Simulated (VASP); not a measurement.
# K in VASP: single point with PBE

Aim: the single point of K with PBE.

Everything below comes from runs of VASP 6.6.1. Logs are shortened: lines on timing, memory, paths and dates and some standing lists are left out, and cuts for length are marked.

**1. The cell of the first run**

The cell holds a slab with vacuum, 3 atoms: a = 5.283 Å, b = 5.283 Å, c = 25.283 Å, α = 90.00°, β = 90.00°, γ = 90.00°.

**2. Single point, PBE**

File INCAR:

```
ALGO = Normal
EDIFF = 1E-7
ENCUT = 520
GGA = PE
ISIF = 2
ISMEAR = -1
LASPH = True
LCHARG = False
LREAL = False
LWAVE = False
NBANDS = 20
NELM = 60
PREC = Accurate
SIGMA = 0.08
```

File KPOINTS:

```
k-points
0
Gamma
  8 8 1
```

File POSCAR:

```
K
1.0
    5.2834179736      0.0000000000      0.0000000000
    0.0000000000      5.2834179736      0.0000000000
    0.0000000000      0.0000000000     25.2834000000
K
3
Direct
    0.0000000000      0.0000000000      0.3955160704
    0.5000000000      0.5000000000      0.5000000000
    0.0000000000      0.0000000000      0.6044839296
```

Potentials or basis: VASP PAW PBE potentials, release 64 (K_sv).

Command:

```sh
cat potpaw_PBE.64/K_sv/POTCAR > POTCAR
mpirun -np 1 vasp_std > vasp.out
```

OUTCAR:

```text
EDIFF = 1E-7
   ENCUT = 520
   GGA = PE
   ISIF = 2
   ISMEAR = -1
   LASPH = True
   LREAL = False
   NELM = 60
   PREC = Accurate

 ion  position               nearest neighbor table
   1  0.000  0.000  0.396-
   2  0.500  0.500  0.500-
   3  0.000  0.000  0.604-

  LATTYP: Found a simple tetragonal cell.
 ALAT       =     5.2834179736
 C/A-ratio  =     4.7854249136

  Lattice vectors:

 A1 = (   5.2834179736,   0.0000000000,   0.0000000000)
 A2 = (   0.0000000000,   5.2834179736,   0.0000000000)
 A3 = (   0.0000000000,   0.0000000000,  25.2834000000)

Analysis of symmetry for initial positions (statically):
=====================================================================
 Subroutine PRICEL returns:
 Original cell was already a primitive cell.

 Routine SETGRP: Setting up the symmetry group for a
 simple tetragonal supercell.

 Subroutine GETGRP returns: Found 16 space group operations
 (whereof 16 operations were pure point group operations)
 out of a pool of 16 trial point group operations.

The static configuration has the point symmetry D_4h.

Analysis of symmetry for dynamics (positions and initial velocities):
=====================================================================
 Subroutine PRICEL returns:
 Original cell was already a primitive cell.

 Routine SETGRP: Setting up the symmetry group for a
 simple tetragonal supercell.

 Subroutine GETGRP returns: Found 16 space group operations
 (whereof 16 operations were pure point group operations)
 out of a pool of 16 trial point group operations.

The dynamic configuration has the point symmetry D_4h.

 Subroutine INISYM returns: Found 16 space group operations
 (whereof 16 operations are pure point group operations),
 and found     1 'primitive' translations

----------------------------------------------------------------------------------------

                                     Primitive cell

  volume of cell :     705.7736

  direct lattice vectors                    reciprocal lattice vectors
     5.283417974  0.000000000  0.000000000     0.189271416  0.000000000  0.000000000
     0.000000000  5.283417974  0.000000000     0.000000000  0.189271416  0.000000000
     0.000000000  0.000000000 25.283400000     0.000000000  0.000000000  0.039551643

  length of vectors
     5.283417974  5.283417974 25.283400000     0.189271416  0.189271416  0.039551643

  position of ions in fractional coordinates (direct lattice)
     0.000000000  0.000000000  0.395516070
     0.500000000  0.500000000  0.500000000
     0.000000000  0.000000000  0.604483930

  ion indices of the primitive-cell ions
   primitive index   ion index
                 1           1
                 2           2
                 3           3

----------------------------------------------------------------------------------------

 KPOINTS: k-points

Automatic generation of k-mesh.
 Grid dimensions read from file:
 generate k-points for:    8    8    1

 Generating k-lattice:

  Cartesian coordinates                     Fractional coordinates (reciprocal lattice)
     0.023658927  0.000000000  0.000000000     0.125000000  0.000000000  0.000000000
     0.000000000  0.023658927  0.000000000     0.000000000  0.125000000  0.000000000
     0.000000000  0.000000000  0.039551643     0.000000000  0.000000000  1.000000000

  Length of vectors
     0.023658927  0.023658927  0.039551643

  Shift w.r.t. Gamma in fractional coordinates (k-lattice)
     0.000000000  0.000000000  0.000000000

 Subroutine IBZKPT returns following result:
 ===========================================

 Found     15 irreducible k-points:

 Following reciprocal coordinates:
            Coordinates               Weight
  0.000000  0.000000  0.000000      1.000000
  0.125000  0.000000  0.000000      4.000000
  0.250000  0.000000  0.000000      4.000000
  0.375000  0.000000  0.000000      4.000000
  0.500000  0.000000  0.000000      2.000000
  0.125000  0.125000  0.000000      4.000000
  0.250000  0.125000  0.000000      8.000000
  0.375000  0.125000  0.000000      8.000000
  0.500000  0.125000  0.000000      4.000000
  0.250000  0.250000  0.000000      4.000000
  0.375000  0.250000  0.000000      8.000000
  0.500000  0.250000  0.000000      4.000000
  0.375000  0.375000  0.000000      4.000000
  0.500000  0.375000  0.000000      4.000000
  0.500000  0.500000  0.000000      1.000000
   k-points           NKPTS =     15   k-points in BZ     NKDIM =     15   number of bands    NBANDS=     20
   number of dos      NEDOS =    301   number of ions     NIONS =      3
   total plane-waves  NPLWV = 307200
   dimension x,y,z NGX =    40 NGY =   40 NGZ =  192
   dimension x,y,z NGXF=    80 NGYF=   80 NGZF=  384
   ions per type =               3
   NGX,Y,Z   is equivalent  to a cutoff of  12.59, 12.59, 12.62 a.u.
   NGXF,Y,Z  is equivalent  to a cutoff of  25.17, 25.17, 25.25 a.u.
 SYSTEM =  unknown system
   PREC   = accura    normal or accurate (medium, high low for compatibility)
   ISTART =      0    job   : 0-new  1-cont  2-samecut
   ICHARG =      2    charge: 1-file 2-atom 10-const
   ISPIN  =      1    spin polarized calculation?
   LNONCOLLINEAR =      F non collinear calculations
   LSORBIT =      F    spin-orbit coupling
   LASPH  =      T    aspherical Exc in radial PAW
   ENCUT  =  520.0 eV  38.22 Ry    6.18 a.u.   9.82  9.82 47.01*2*pi/ulx,y,z
   NELM   =     60;   NELMIN=  2; NELMDL= -5     # of ELM steps
   EDIFF  = 0.1E-06   stopping-criterion for ELM
   LREAL  =      F    real-space projection
   EDIFFG = 0.1E-05   stopping-criterion for IOM
   NSW    =      0    number of steps for IOM
   IBRION =     -1    ionic relax: 0-MD 1-quasi-New 2-CG
   NFREE  =      0    steps in history (QN), initial steepest desc. (CG)
   ISIF   =      2    stress and relaxation
   ISYM   =      2    0-nonsym 1-usesym 2-fastsym
   POTIM  = 0.5000    time-step for ionic-motion
   TEBEG  =    0.0;   TEEND  =   0.0 temperature during run
   PSTRESS=    0.0 pullay stress
   NELECT =      27.0000    total number of electrons
   NUPDOWN=      -1.0000    fix difference up-down
   EMIN   =  10.00;   EMAX   =-10.00  energy-range for DOS
   EFERMI =   0.00;   METHOD = LEGACY
   ISMEAR =    -1;   SIGMA  =   0.08  broadening in eV -4-tet -1-fermi 0-gaus
   EFERMI_NEDOS =   21; number of points for ismear=-14 and -15
   IALGO  =     38    algorithm
   IMIX   =      4    mixing-type and parameters
     AMIX     =   0.40;   BMIX     =  1.00
     AMIX_MAG =   1.60;   BMIX_MAG =  1.00
  volume/ion in A,a.u.               =     235.26      1587.60
  Fermi-wavevector in a.u.,A,eV,Ry     =   0.551621  1.042413  4.140062  0.304286
  Thomas-Fermi vector in A             =   1.583705
   LORBIT       =      0    0 simple, 1 ext, 2 COOP (PROOUT), +10 PAW based schemes
   GGA     = PE    functional components
   LHFCALC =     F    Hartree Fock is set to
   AEXX    =    0.0000 exact exchange contribution
   IVDW    =     0    specifies the selected vdW correction
   LEPSILON=     F    determine dielectric tensor
   LRPA    =     F    only Hartree local field effects (RPA)
 non-spin polarized calculation
  energy-cutoff  :      520.00
  volume of cell :      705.77
 maximum number of plane-waves:     19031
 NGX is ok and might be reduce to    40
   NGX = 19   NGY = 19   NGZ = 95

 number of electron      26.9999991 magnetization

 Free energy of the ion-electron system (eV)
  ---------------------------------------------------
  ext. energy  EPLUGINS =         0.00000000
  ---------------------------------------------------
  free energy    TOTEN  =        -2.77556676 eV

  energy without entropy =       -2.72469840  energy(sigma->0) =       -2.75013258

 E-fermi :  -1.5262     XC(G=0):  -2.3688

 val. band max:       -1.5865766084   @ k =   0.3750   0.0000   0.0000
 cond. band min:      -1.5250025023   @ k =   0.5000   0.2500   0.0000
 fundamental gap:      0.0615741062
 Fermi energy:        -1.5262202341

 k-point     1 :       0.0000    0.0000    0.0000
  band No.  band energies     occupation
      1     -33.9778      2.00000
      2     -33.9777      2.00000
      3     -33.6331      2.00000
      4     -17.4702      2.00000
      5     -17.4662      2.00000
      6     -17.4417      2.00000
[... 12 lines left out ...]
     19       0.8680      0.00000
     20       1.1511      0.00000

 k-point     2 :       0.1250    0.0000    0.0000
  band No.  band energies     occupation
      1     -33.9778      2.00000
      2     -33.9777      2.00000
      3     -33.6331      2.00000
      4     -17.4703      2.00000
      5     -17.4660      2.00000
      6     -17.4430      2.00000
[... 12 lines left out ...]
     19       0.9243      0.00000
     20       1.0133      0.00000

 k-point     3 :       0.2500    0.0000    0.0000
  band No.  band energies     occupation
      1     -33.9777      2.00000
      2     -33.9776      2.00000
      3     -33.6330      2.00000
      4     -17.4705      2.00000
      5     -17.4655      2.00000
      6     -17.4461      2.00000
[... 12 lines left out ...]
     19       0.6038      0.00000
     20       1.1439      0.00000

 k-point     4 :       0.3750    0.0000    0.0000
  band No.  band energies     occupation
      1     -33.9776      2.00000
      2     -33.9775      2.00000
      3     -33.6330      2.00000
      4     -17.4707      2.00000
      5     -17.4649      2.00000
      6     -17.4499      2.00000
[... 12 lines left out ...]
     19       0.6340      0.00000
     20       1.0064      0.00000

 k-point     5 :       0.5000    0.0000    0.0000
  band No.  band energies     occupation
      1     -33.9776      2.00000
      2     -33.9775      2.00000
      3     -33.6329      2.00000
      4     -17.4708      2.00000
      5     -17.4647      2.00000
      6     -17.4515      2.00000
[... 12 lines left out ...]
     19       0.8438      0.00000
     20       0.9642      0.00000

 k-point     6 :       0.1250    0.1250    0.0000
  band No.  band energies     occupation
      1     -33.9778      2.00000
      2     -33.9777      2.00000
      3     -33.6331      2.00000
      4     -17.4703      2.00000
      5     -17.4658      2.00000
      6     -17.4430      2.00000
[... 12 lines left out ...]
     19       0.8912      0.00000
     20       0.9230      0.00000

 k-point     7 :       0.2500    0.1250    0.0000
  band No.  band energies     occupation
      1     -33.9777      2.00000
      2     -33.9776      2.00000
      3     -33.6330      2.00000
      4     -17.4704      2.00000
      5     -17.4653      2.00000
      6     -17.4460      2.00000
[... 12 lines left out ...]
     19       0.5441      0.00000
     20       0.9975      0.00000

 k-point     8 :       0.3750    0.1250    0.0000
  band No.  band energies     occupation
      1     -33.9776      2.00000
      2     -33.9775      2.00000
      3     -33.6329      2.00000
      4     -17.4705      2.00000
      5     -17.4648      2.00000
      6     -17.4496      2.00000
[... 12 lines left out ...]
     19       0.6758      0.00000
     20       0.8778      0.00000

 k-point     9 :       0.5000    0.1250    0.0000
  band No.  band energies     occupation
      1     -33.9776      2.00000
      2     -33.9775      2.00000
      3     -33.6329      2.00000
      4     -17.4705      2.00000
      5     -17.4645      2.00000
      6     -17.4511      2.00000
[... 12 lines left out ...]
     19       0.8922      0.00000
     20       1.0096      0.00000

 k-point    10 :       0.2500    0.2500    0.0000
  band No.  band energies     occupation
      1     -33.9776      2.00000
      2     -33.9775      2.00000
      3     -33.6329      2.00000
      4     -17.4701      2.00000
      5     -17.4649      2.00000
      6     -17.4463      2.00000
[... 12 lines left out ...]
     19       0.4762      0.00000
     20       0.9507      0.00000

 k-point    11 :       0.3750    0.2500    0.0000
  band No.  band energies     occupation
      1     -33.9775      2.00000
      2     -33.9774      2.00000
      3     -33.6329      2.00000
      4     -17.4698      2.00000
      5     -17.4644      2.00000
      6     -17.4493      2.00000
[... 12 lines left out ...]
     19       0.6877      0.00000
     20       0.8008      0.00000

 k-point    12 :       0.5000    0.2500    0.0000
  band No.  band energies     occupation
      1     -33.9775      2.00000
      2     -33.9774      2.00000
      3     -33.6328      2.00000
      4     -17.4697      2.00000
      5     -17.4643      2.00000
      6     -17.4507      2.00000
[... 12 lines left out ...]
     19       0.5501      0.00000
     20       0.8986      0.00000

 k-point    13 :       0.3750    0.3750    0.0000
  band No.  band energies     occupation
      1     -33.9775      2.00000
      2     -33.9774      2.00000
      3     -33.6328      2.00000
      4     -17.4692      2.00000
      5     -17.4641      2.00000
      6     -17.4497      2.00000
[... 12 lines left out ...]
     19       0.4110      0.00000
     20       0.5083      0.00000

 k-point    14 :       0.5000    0.3750    0.0000
  band No.  band energies     occupation
      1     -33.9774      2.00000
      2     -33.9773      2.00000
      3     -33.6328      2.00000
      4     -17.4689      2.00000
      5     -17.4640      2.00000
      6     -17.4509      2.00000
[... 12 lines left out ...]
     19       0.5524      0.00000
     20       0.6571      0.00000

 k-point    15 :       0.5000    0.5000    0.0000
  band No.  band energies     occupation
      1     -33.9774      2.00000
      2     -33.9773      2.00000
      3     -33.6327      2.00000
      4     -17.4685      2.00000
      5     -17.4639      2.00000
      6     -17.4510      2.00000
[... 12 lines left out ...]
     19       0.0913      0.00000
     20       0.7712      0.00000

------------------------ aborting loop because EDIFF is reached ----------------------------------------

  FORCE on cell =-STRESS in cart. coord.  units (eV):
  Direction    XX          YY          ZZ          XY          YZ          ZX
  --------------------------------------------------------------------------------------
  -------------------------------------------------------------------------------------
  Total       -0.4999628     -0.4999628     -0.0100327      0.0000000     -0.0000000     -0.0000000
  in kB       -1.1349661     -1.1349661     -0.0227751      0.0000000     -0.0000000     -0.0000000
  external PRESSURE =      -0.7642358 kB  Pullay stress =       0.0000000 kB

 VOLUME and BASIS-vectors are now :
 -----------------------------------------------------------------------------
  energy-cutoff  :      520.00
  volume of cell :      705.77
      direct lattice vectors                 reciprocal lattice vectors
     5.283417974  0.000000000  0.000000000     0.189271416  0.000000000  0.000000000
     0.000000000  5.283417974  0.000000000     0.000000000  0.189271416  0.000000000
     0.000000000  0.000000000 25.283400000     0.000000000  0.000000000  0.039551643

 POSITION                                       TOTAL-FORCE (eV/Angst)
 -----------------------------------------------------------------------------------
      0.00000      0.00000      9.99999        -0.000000     -0.000000     -0.001876
      2.64171      2.64171     12.64170        -0.000000      0.000000      0.000000
      0.00000      0.00000     15.28341         0.000000     -0.000000      0.001876
 -----------------------------------------------------------------------------------
    total drift:                               -0.000000      0.000000     -0.000000

  FREE ENERGIE OF THE ION-ELECTRON SYSTEM (eV)
  ---------------------------------------------------
  free  energy   TOTEN  =        -2.7755667560 eV

  energy  without entropy=       -2.7246984012  energy(sigma->0) =       -2.75013258
```

Run time: 2.9 min. Hardware: 1 thread of AMD EPYC 9R45 (Zen 5), shared host; peak memory 0.64 GiB.

Results:

```yaml
Free_energy: -2.7756 eV
Band_gap_on_the_k_mesh: zero (an odd number of electrons rules out a gap without spin polarisation)
```

Levels at points of the mesh, in eV from the Fermi level:
```csv
k point,band 12,band 13,band 14,band 15,band 16,band 17
"(0.00, 0.00, 0.00)",-15.58,-1.80,-0.83,0.32,1.36,1.81
"(0.50, 0.00, 0.00)",-15.58,-0.40,-0.34,0.40,0.64,1.45
"(0.50, 0.50, 0.00)",-15.59,0.74,0.91,0.91,0.92,1.54
```
